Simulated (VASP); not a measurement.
Crystal: SiC.

```xyz
2
Lattice="0.0000 2.1770 2.1770 2.1770 0.0000 2.1770 2.1770 2.1770 0.0000" Properties=species:S:1:pos:R:3 pbc="T T T"
Si    3.2655    3.2655    3.2655
C     0.0000    0.0000    0.0000
```

| Quantity | Value |
| --- | --- |
| Program | VASP 6.6.1 |
| Task | relaxation of cell and atoms |
| Functional | RPBE |
| Potentials or basis | VASP PAW PBE potentials, release 64 (Si, C) |
| Cutoff | 600 eV |
| k mesh | 10 × 10 × 10 |
| Occupations | gaussian, width 0.02 eV |
| Spin | no spin polarisation |

At the start: pressure 6.5 GPa; volume 10.32 Å³/atom.

Question: Where does the relaxation end?

Answer: Over 3 steps the energy falls by 6.2 meV/atom and the volume is 10.63 Å³/atom (+3.0 %); space group F-43m (No. 216, to 0.1 Å) before and after.

The path:
| step | energy change (eV) | largest force (eV/Å) | pressure (GPa) | volume (Å³) |
| --- | --- | --- | --- | --- |
| 1 | 0.0000 | 0.0000 | 6.50 | 20.63 |
| 2 | -0.0002 | 0.0000 | -5.82 | 21.91 |
| 3 | -0.0123 | 0.0000 | -0.02 | 21.26 |

Final structure:
```
Si C
1.0
     0.00000    2.19881    2.19881
     2.19881    0.00000    2.19881
     2.19881    2.19881    0.00000
Si C
1 1
Direct
  0.75000 0.75000 0.75000
  0.00000 0.00000 0.00000
```

Caveat: the PAW data sets were made with another functional, which shifts forces and pressure a little.

The RPBE cell relaxation behind this (2 atoms in its input) took 36 s on one MPI rank of Intel Xeon 8481C. Command: `mpirun -np 1 vasp_std > vasp.out`. The host was shared with other jobs.
